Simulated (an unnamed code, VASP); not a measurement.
One calculation of Sr, two programs

```
CELL_PARAMETERS angstrom
10.64404 0.00000 0.00000
-5.32202 9.21801 0.00000
0.00000 0.00000 4.71115
ATOMIC_POSITIONS crystal
Sr 0.00000 0.00000 0.00000
```

Alike in both runs: task single point; functional PBE; dispersion D3(BJ); k mesh 6 × 6 × 8; occupations gaussian, width 0.03 eV; no spin polarisation.

|  | VASP | unnamed code |
| --- | --- | --- |
| version | VASP 6.6.1 | unnamed code |
| potentials or method | VASP PAW PBE potentials, release 64 (Sr_sv) | scalar-relativistic, plane waves, PAW |
| plane-wave cutoff (eV) | 520 | 420 |
| valence electrons in the cell | 10 | 10 |

```csv
,VASP,unnamed code,unnamed code less VASP
gap on the k mesh at the Fermi level (eV),0.44,0.43,-0.007
least direct gap on the mesh (eV),0.46,0.45,-0.007
pressure (GPa),0.0,0.0,0.00
```

Cost of the runs:

|  | VASP | unnamed code |
| --- | --- | --- |
| wall time | not given | 4.3 s |
| run on | 1 core | 1 thread |
| processor | Intel Xeon 6975P-C (Granite Rapids) | not recorded |
| launch command | `mpirun -np 1 vasp_std > vasp.out` | `dft run input.yaml --threads 1 --pin off --max-ram 1228MiB --backend cpu --events-out ev --progress --plain --runs-dir out` |

Each time is that of a single run on a shared host, so it is rough. A time includes anything else that the run computed. The unnamed code was a development build.
